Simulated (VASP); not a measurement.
Input of a VASP 6.6.1 run:

INCAR

```
SYSTEM = Al16NO23
PREC = Accurate ; ENCUT = 520
EDIFF = 1E-6 ; ISMEAR = -1
SIGMA = 0.01 ; LREAL = Auto
LASPH = .TRUE. ; NELM = 200
ALGO = Normal ; ISIF = 2
LWAVE = .FALSE. ; LCHARG = .TRUE.
ISPIN = 2 ; MAGMOM = 0 0 0 0 0 0 0 0 0 0 0 0 0 0 0 0 0 0 0 0 0 0 0 0.01 0.07 0.01 0.01 0 0.02 0 0 0.01 0 0 0 0 0.05 0 0 0.59
LORBIT = 11 ; NUPDOWN = 1.0
LELF = .TRUE. ; LVHAR = .TRUE.
NBANDS = 126 ; GGA_COMPAT = .FALSE.
```

File KPOINTS:

```
Automatic mesh
0
Gamma
  1 1 1
  0.25 0.25 0.25
```

Contents of POSCAR:

```
Al16NO23
1.0
    2.4039417622      1.3879164235      4.3742070937
   -4.8078835245      2.7758328471      8.7484141875
    0.0000000000     -5.5516656942      8.7484141875
Al O N
16 23 1
Direct
    0.6489517781      0.3240533156      0.3225349886
    0.8602018178      0.4219659725      0.4228776735
    0.1507740673      0.0735588509      0.0737117795
    0.3545682798      0.1748710212      0.1763622027
    0.6554654647      0.3212577021      0.8277911146
    0.8564420926      0.4278997439      0.9253923109
    0.1506550212      0.0727619049      0.5748665529
    0.3566644576      0.1760950040      0.6745362913
    0.6466139377      0.8219528585      0.3252575634
    0.8502757422      0.9285900404      0.4241812940
    0.1493659793      0.5739788052      0.0742540652
    0.3531601124      0.6763022522      0.1751591735
    0.6457611260      0.8254353076      0.8245271210
    0.8538532895      0.9257211241      0.9265037126
    0.1518370120      0.5785718061      0.5680680266
    0.3425809024      0.6743429874      0.6821979016
    0.4455872175      0.0267486303      0.3754397873
    0.9456951339      0.1253391249      0.2766615059
    0.0598935841      0.3740153959      0.2214214531
    0.7540167150      0.2215201226      0.0277006151
    0.2575054300      0.2748919077      0.4707862119
    0.5589091589      0.4718221165      0.1244588151
    0.4465676389      0.0285246914      0.8744504051
    0.9506242111      0.1231207858      0.7792429866
    0.0715097740      0.3757049673      0.7209048156
    0.7555918434      0.2193726055      0.5265882689
    0.2530788309      0.2777101236      0.9729925264
    0.4439313562      0.5275898280      0.3719556402
    0.9441724031      0.6243433659      0.2769905874
    0.0557455459      0.8747038111      0.2223308093
    0.7511801645      0.7223537846      0.0279185362
    0.2437686356      0.7811346400      0.4703689353
    0.5572968869      0.9715203244      0.1253539248
    0.4465017035      0.5279746472      0.8776744761
    0.9387150997      0.6277919108      0.7792470604
    0.0565503306      0.8751256278      0.7227447797
    0.7458588760      0.7178701938      0.5291866606
    0.2499714410      0.7785989593      0.9728555785
    0.5582414161      0.9705096721      0.6249032416
    0.5671458026      0.4683620842      0.6245211795
```

Potentials or basis: VASP PAW LDA potentials, release 64 (Al, O, N).

Run with:

```bash
$ cat potpaw_LDA.64/Al/POTCAR potpaw_LDA.64/O/POTCAR potpaw_LDA.64/N/POTCAR > POTCAR
$ mpirun -np 1 vasp_std > vasp.out
```

(1) Predict the pressure.

(2) What does it give for the largest force?

## Answers

(1) -9.8 GPa.

(2) 0.124 eV/Å.

Caveat: the k points lie up to 1.22 Å⁻¹ apart, too coarse for converged energies, forces and pressures; the total moment is fixed, so each spin has its own Fermi level and the state may be an excited one.

Time and hardware: the LDA single point behind this (40 atoms in its input) took 6 min on one MPI rank of virtual AMD Turin. The host was shared with other jobs, which can slow a run.
